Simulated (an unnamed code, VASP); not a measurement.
# One calculation of ZrB, two programs

Contents of INCAR:

```
ALGO = Normal ; EDIFF = 1E-7
EDIFFG = -0.01 ; ENCUT = 500
GGA = CA ; GGA_COMPAT = False
IBRION = 2 ; ISIF = 3
ISMEAR = -1 ; LASPH = True
LCHARG = False ; LREAL = False
LWAVE = False ; NELM = 120
NELMIN = 4 ; NSW = 50
PREC = Accurate ; SIGMA = 0.1
```

File KPOINTS:

```
k-points
0
Gamma
  8 8 8
```

The input POSCAR:

```
ZrB
1.0
    0.0000000000      2.4563210000      2.4563210000
    2.4563210000      0.0000000000      2.4563210000
    2.4563210000      2.4563210000      0.0000000000
Zr B
1 1
Direct
    0.5000000000      0.5000000000      0.5000000000
    0.0000000000      0.0000000000      0.0000000000
```

Input for the unnamed code:

```yaml
crystal:
  lattice:
    - [0.0, 2.456321, 2.456321]
    - [2.456321, 0.0, 2.456321]
    - [2.456321, 2.456321, 0.0]
  atoms:
    - { symbol: Zr, position: [0.5, 0.5, 0.5] }
    - { symbol: B, position: [0.0, 0.0, 0.0] }
basis:
  ecutwfc: 421.77648681281397
kpoints:
  mp_grid:
    grid: [8, 8, 8]
hamiltonian:
  xc: lda
  dispersion: none
scf:
  max_iter: 60
  occupations:
    method: fermi_dirac
    width: 0.1
relax:
  max_steps: 30
  cell: {}
```

Alike in both runs: task relaxation of cell and atoms; functional LDA; k mesh 8 × 8 × 8; occupations fermi-dirac, width 0.1 eV; no spin polarisation.

|  | VASP | unnamed code |
| --- | --- | --- |
| version | VASP 6.6.1 | unnamed code |
| potentials or method | VASP PAW LDA potentials, release 64 (Zr_sv, B), cutoff 500 eV | plane waves, PAW |
| valence electrons in the cell | 15 | 15 |

The unnamed code gave:

```
relaxed volume (Å³/atom)                                                      : 14.11
relaxed length of the cell vector where the two differ most in proportion (Å) : 3.417
```

**Question.** What did VASP give for the same quantities?

**Answer.** Relaxed volume (Å³/atom): 14.14; relaxed length of the cell vector where the two differ most in proportion (Å): 3.420.

LDA's correlation is that of Perdew and Zunger in VASP and of Perdew and Wang (1992) in the unnamed code.
